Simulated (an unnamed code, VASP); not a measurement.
**One calculation of Sr3Ta2O, two programs**

```xyz
6
Lattice="5.8230 0.0000 0.0000 -2.9115 5.0429 0.0000 0.0000 0.0000 5.5259" Properties=species:S:1:pos:R:3 pbc="T T T"
Sr    2.9115    0.0000    0.0000
Sr   -1.4558    2.5214    0.0000
Sr    1.4558    2.5214    0.0000
Ta    0.0000    0.0000    4.3740
Ta    0.0000    0.0000    1.1520
O     0.0000    0.0000    2.7630
```

Alike in both runs: task relaxation of cell and atoms; functional PBE; k mesh 3 × 3 × 4; occupations gaussian, width 0.1 eV; no spin polarisation.

|  | VASP | unnamed code |
| --- | --- | --- |
| version | VASP 6.6.1 | unnamed code |
| potentials or method | VASP PAW PBE potentials, release 64 (Sr_sv, Ta_sv_GW, O) | scalar-relativistic, plane waves, PAW |
| plane-wave cutoff (eV) | 700 | 420 |
| valence electrons in the cell | 62 | 62 |

|  | VASP | unnamed code | unnamed code less VASP |
| --- | --- | --- | --- |
| gap on the k mesh at the Fermi level, each at its own relaxed structure (eV) | none | none | - |
| relaxed volume (Å³/atom) | 46.38 | 47.18 | +0.802 |
| relaxed length of the cell vector where the two differ most in proportion (Å) | 7.178 | 7.233 | +0.0546 |

A gap of «none» marks a metal or a gap that the smearing closes.

The k mesh is coarse, so the values compare programs but aren't converged. Neither program's run includes spin-orbit coupling. Noted on VASP's run: the volume moved by over 15 %.

How long it took:

- unnamed code: 47 s of wall time on 1 thread of an Intel Xeon Platinum 8375C (Ice Lake), started by `dft run input.yaml --threads 1 --pin off --max-ram 2560MiB --backend cpu --events-out ev --progress --plain --runs-dir out`.

Each run was timed once on a host shared with other jobs, which can slow it. The unnamed code's time covers its whole relaxation, of 11 steps. The unnamed code was a development build. These times show the scale of the cost.
